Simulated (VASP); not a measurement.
# SiGe: single point with PBE

The system is SiGe.

```
Si Ge
1.0
     1.96272    1.13318    6.41060
    -1.96272    1.13318    6.41060
     0.00000   -2.26635    6.41060
Si Ge
2 2
Cartesian
  0.0000 0.0000 3.5794
  0.0000 0.0000 15.6524
  0.0000 0.0000 13.2503
  0.0000 0.0000 5.9815
```

```
Program                : VASP 6.6.1
Task                   : single point
Functional             : PBE
Potentials or basis    : VASP PAW PBE potentials, release 64 (Si, Ge_d)
Cutoff                 : 500 eV
k mesh                 : 6 × 6 × 6
Occupations            : gaussian, width 0.01 eV
Spin                   : no spin polarisation
Dipole correction      : no
Further INCAR settings : ALGO = Normal; EDIFF = 1e-06; NBANDS = 26
```

- Pressure: 2.1 GPa
- Largest force: 0.074 eV/Å
- Band gap on the k mesh: 0.51 eV, direct

Forces in eV/Å, atoms in the order of the input:
```
Si   0.000  0.000 -0.074
Si   0.000  0.000  0.074
Ge   0.000  0.000  0.069
Ge   0.000  0.000 -0.069
```

Stress tensor (GPa, compression positive):
```
2.20 0.00 0.00
0.00 2.20 0.00
0.00 0.00 2.03
```

Levels at points of the mesh, in eV from the valence-band top:
```csv
k point,band 16,band 17,band 18,band 19,band 20,band 21
"(0.00, 0.00, 0.00)",-0.12,0.00,0.00,0.51,1.66,2.31
"(0.50, 0.00, 0.00)",-3.68,-2.62,-2.20,1.01,1.78,4.10
"(0.50, 0.50, 0.00)",-3.07,-1.42,-1.37,0.56,0.62,0.74
"(0.50, 0.50, 0.50)",-1.27,-0.60,-0.60,1.21,1.33,3.01
```

It took 110 s on 1 thread of Intel(R) Xeon(R) Platinum 8259CL CPU @ 2.50GHz (Skylake/Cascade Lake), on a shared host, peak memory 0.36 GiB.

A k mesh can miss the band edges. As with any semilocal functional, this PBE gap is likely too small.
